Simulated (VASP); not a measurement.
# ZnCl2: single point with PBE+D3(BJ)

The system is ZnCl2, a slab with vacuum.

```
Zn Cl
1.0
     3.44502    0.00000    0.00000
    -1.72251    2.98348    0.00000
     0.00000    0.00000   32.00000
Zn Cl
1 2
Direct
  0.00000 0.00000 0.50000
  0.33333 0.66667 0.54782
  0.33333 0.66667 0.45218
```

- Program: VASP 6.6.1
- Task: single point
- Functional: PBE
- Dispersion: D3(BJ)
- Potentials or basis: VASP PAW PBE potentials, release 64 (Zn, Cl)
- Cutoff: 400 eV
- k mesh: 9 × 9 × 1
- Occupations: gaussian, width 0.02 eV
- Spin: no spin polarisation

```yaml
Largest_force: 0.015 eV/Å
Band_gap_on_the_k_mesh: 3.56 eV
Dispersion_energy_per_atom: -0.183 eV
```

Forces in eV/Å, atoms in the order of the input:
```
Zn   0.000  0.000  0.000
Cl   0.000  0.000  0.015
Cl   0.000  0.000 -0.015
```

Levels at points of the mesh, in eV from the valence-band top:
| k point | band 9 | band 10 | band 11 | band 12 | band 13 | band 14 | band 15 | band 16 | band 17 | band 18 |
| --- | --- | --- | --- | --- | --- | --- | --- | --- | --- | --- |
| (0.00, 0.00, 0.00) | -1.13 | -0.35 | -0.35 | 0.00 | 0.00 | 3.56 | 6.90 | 7.32 | 7.70 | 7.74 |

Run time: 76 s on 1 thread of Intel Xeon 8481C, with other jobs on the host, peak memory 0.36 GiB.
